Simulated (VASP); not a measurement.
Wanted: the native input for a VASP 6.6.1 run.

| Item | Value |
| --- | --- |
| Task | relaxation of shape and atoms at fixed volume |
| Functional | LDA |
| Potentials or basis | VASP PAW LDA potentials, release 64 (Hf_pv, B) |
| Cutoff | 500 eV |
| k mesh | 15 × 15 × 12 |
| Occupations | gaussian, width 0.1 eV |
| Spin | no spin polarisation |
| Dipole correction | no |
| Further INCAR settings | ALGO = Normal; EDIFF = 1e-07; IBRION = 2; EDIFFG = -0.01; NSW = 50; ISIF = 4 |

The structure of HfB2 lies in POSCAR:

```
HfB2
1.0
    3.0114530360      0.0000000000      0.0000000000
   -1.5057265180      2.6079948314      0.0000000000
    0.0000000000      0.0000000000      3.3066364891
Hf B
1 2
Direct
    0.0000000000      0.0000000000      0.0000000000
    0.3333333333      0.6666666667      0.5000000000
    0.6666666667      0.3333333333      0.5000000000
```

The input as run:

INCAR

```
PREC     = Accurate       # precision mode
ENCUT    = 500            # plane-wave cutoff, eV
EDIFF    = 1E-7           # SCF threshold, eV
ISMEAR   = 0              # smearing method
SIGMA    = 0.1            # smearing width, eV
LREAL    = False          # projectors in reciprocal space
LASPH    = True           # aspherical terms in the spheres
NELM     = 120            # most SCF steps
ALGO     = Normal         # electronic algorithm
ISIF     = 4              # what is computed and relaxed
LWAVE    = False          # write WAVECAR
LCHARG   = False          # write CHGCAR
GGA      = CA             # functional
IBRION   = 2              # ionic algorithm
NSW      = 50             # ionic steps
EDIFFG   = -0.01          # ionic threshold
GGA_COMPAT= False        
NELMIN   = 4
```

KPOINTS

```
regular mesh
0
Gamma
  15 15 12
```

Potentials or basis: VASP PAW LDA potentials, release 64 (Hf_pv, B).

Run with:

```console
$ cat potpaw_LDA.64/Hf_pv/POTCAR potpaw_LDA.64/B/POTCAR > POTCAR
$ mpirun -np 1 vasp_std > vasp.out
```

Results of the run:

The pressure after relaxing is 32.4 GPa. The band gap on the k mesh is zero (bands 8 and 9 overlap by 1.11 eV).

Caveat: spin-orbit coupling is left out, which moves the levels of the heavy elements.

Wall time 31 s on 1 thread of Intel Xeon 8259CL, with other jobs on the host, peak memory 0.18 GiB.
